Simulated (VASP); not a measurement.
The system is Ba2SO.

```
CELL_PARAMETERS angstrom
4.29302 0.00000 0.00000
0.00000 4.29302 0.00000
0.00000 0.00000 6.07753
ATOMIC_POSITIONS crystal
O 0.00000 0.00000 0.00000
Ba 0.00000 0.00000 0.50000
Ba 0.50000 0.50000 0.00000
S 0.50000 0.50000 0.50000
```

Base run:

* Program: VASP 6.6.1
* Functional: PBE
* Potentials or basis: VASP PAW PBE potentials, release 64 (O, Ba_sv, S)
* Cutoff: 600 eV
* k mesh: 6 × 6 × 4
* Occupations: gaussian, width 0.01 eV
* Spin: no spin polarisation

Its results: band gap on the k mesh 1.57 eV; pressure 1.2 GPa.

The run is repeated on the same cell with these changes: functional from PBE to PBEsol; k mesh from 6 × 6 × 4 to 4 × 4 × 2. What comes out?

Band gap on the k mesh 1.49 eV; pressure -0.7 GPa.

Several settings changed at once.

Caveats: some runs use coarse meshes; spin-orbit coupling is left out, which moves the levels of the heavy elements; the PAW data sets were made with another functional, which shifts forces and pressure a little (at least some runs).

A k mesh can miss the band edges.

Wall-clock times with 4 atoms in the input: PBEsol single point, 40 s; PBE single point, 87 s. They ran on one MPI rank of Intel Xeon 8481C. Launch command: `mpirun -np 1 vasp_std > vasp.out`. This isn't a like-for-like benchmark. The hosts were shared with other jobs.
